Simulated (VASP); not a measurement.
Wanted: the native input for a VASP 6.6.1 run.

```yaml
Task: single point
Functional: PBE
Dispersion: D3(BJ)
Potentials_or_basis: VASP PAW PBE potentials, release 64 (Mo_sv, Te)
Cutoff: 400 eV
k_mesh: 9 × 9 × 1
Occupations: gaussian, width 0.02 eV
Spin: no spin polarisation
Dipole_correction: yes
Further_INCAR_settings: ALGO = Normal; EDIFF = 1e-06; NBANDS = 20; NELMDL = -8
```

The structure of Te2Mo lies in POSCAR:

```
Te2Mo
1.0
    3.5050000000      0.0000000000      0.0000000000
   -1.7525000000      3.0354190403      0.0000000000
    0.0000000000      0.0000000000     32.0000000000
Mo Te
1 2
Direct
    0.0000000000      0.0000000000      0.5000000000
    0.3333333333      0.6666666667      0.5538125000
    0.3333333333      0.6666666667      0.4461875000
```

These files were run (other wordings do the same):

INCAR

```
  PREC = Accurate
  ENCUT = 400
  EDIFF = 1E-6
  ISMEAR = 0
  SIGMA = 0.02
  LREAL = F
  LASPH = T
  NELM = 120
  ALGO = Normal
  ISIF = 2
  LWAVE = F
  LCHARG = T
  LDIPOL = T
  IDIPOL = 3
  DIPOL = 0.5 0.5 0.500
  GGA = PE
  IVDW = 12
  LELF = T
  LVHAR = T
  LVACPOTAV = T
  NBANDS = 20
  GGA_COMPAT = F
  NELMDL = -8
```

KPOINTS

```
Automatic mesh
0
Gamma
  9 9 1
```

Potentials or basis: VASP PAW PBE potentials, release 64 (Mo_sv, Te).

Command:

```bash
$ cat potpaw_PBE.64/Mo_sv/POTCAR potpaw_PBE.64/Te/POTCAR > POTCAR
$ mpirun -np 1 vasp_std > vasp.out
```

Results of the run:

The largest force is 1.496 eV/Å. The band gap on the k mesh is 1.07 eV and the dispersion energy per atom is -0.409 eV. The ionisation potential of the upper face is 5.06 eV.

Caveat: spin-orbit coupling is left out, which moves the levels of the heavy elements.

Wall time 3.7 min on 1 thread of Intel Xeon 8259CL, with other jobs on the host, peak memory 0.35 GiB.
